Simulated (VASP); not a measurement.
Crystal: ZnInP.

```xyz
6
Lattice="-2.0122 3.4736 0.0719 -0.0803 0.0536 4.9724 6.0511 3.4820 -0.0615" Properties=species:S:1:pos:R:3 pbc="T T T"
Zn   -0.0392    4.5784    2.5282
Zn    3.9500    4.7196    2.4652
In   -0.0501    0.0641   -0.0193
In    2.0608    3.3999    0.0543
P    -0.0119    2.3588    2.5645
P     2.0150    5.8492    2.4499
```

```yaml
Program: VASP 6.6.1
Task: relaxation of cell and atoms
Functional: PBE
Potentials_or_basis: VASP PAW PBE potentials, release 64 (Zn, In_d, P)
Cutoff: 600 eV
k_mesh: 6 × 4 × 4
Occupations: gaussian, width 0.2 eV
Spin: no spin polarisation
```

At the start: pressure 0.3 GPa; volume 23.22 Å³/atom.

Problem. How do energy, volume and symmetry change on relaxing?

Solution. Over 18 steps the energy falls by 17.7 meV/atom and the volume is 22.96 Å³/atom (-1.1 %); space group P1 (No. 1, to 0.1 Å) before, Pmc2_1 (No. 26, to 0.1 Å).

The path:
| step | energy change (eV) | largest force (eV/Å) | pressure (GPa) | volume (Å³) |
| --- | --- | --- | --- | --- |
| 1 | 0.0000 | 1.0396 | 0.29 | 139.30 |
| 2 | -0.0841 | 0.1281 | -0.50 | 140.12 |
| 3 | -0.0845 | 0.1107 | -0.47 | 140.07 |
| 4 | -0.0934 | 0.0758 | -0.09 | 138.75 |
| 5 | -0.0965 | 0.1139 | 0.29 | 137.48 |
| 6 | -0.1015 | 0.0698 | 0.09 | 137.75 |
| 7 | -0.1025 | 0.0713 | -0.02 | 137.94 |
| 8 | -0.1034 | 0.0456 | -0.07 | 137.92 |
| 9 | -0.1035 | 0.0530 | -0.06 | 137.91 |
| 10 | -0.1042 | 0.0399 | 0.05 | 137.63 |
| 11 | -0.1042 | 0.0422 | 0.11 | 137.49 |
| 12 | -0.1048 | 0.0384 | 0.07 | 137.63 |
| 13 | -0.1053 | 0.0402 | 0.01 | 137.81 |
| 14 | -0.1054 | 0.0877 | -0.13 | 138.18 |
| 15 | -0.1055 | 0.0636 | -0.05 | 138.02 |
| 16 | -0.1060 | 0.0255 | -0.07 | 138.01 |
| 17 | -0.1061 | 0.0367 | -0.07 | 138.01 |
| 18 | -0.1064 | 0.0214 | 0.01 | 137.74 |

Final structure:
```yaml
crystal:
  lattice:
    - [-2.01424, 3.48796, -0.00459]
    - [0.00403, -0.00366, 4.87894]
    - [6.07040, 3.50401, 0.00221]
  atoms:
    - { symbol: Zn, position: [0.99142, 0.50179, 0.33432] }
    - { symbol: Zn, position: [0.50867, 0.50095, 0.83421] }
    - { symbol: In, position: [0.00986, 0.99961, 0.99898] }
    - { symbol: In, position: [0.48994, 0.99927, 0.49851] }
    - { symbol: P, position: [0.49252, 0.50223, 0.16705] }
    - { symbol: P, position: [0.00759, 0.49616, 0.66693] }
```

Time and hardware: the PBE cell relaxation behind this (6 atoms in its input) took 28 min on one MPI rank of Intel Xeon 6975P-C (Granite Rapids). Launch command: `mpirun -np 1 vasp_std > vasp.out`. The host was shared with other jobs, which can slow a run.
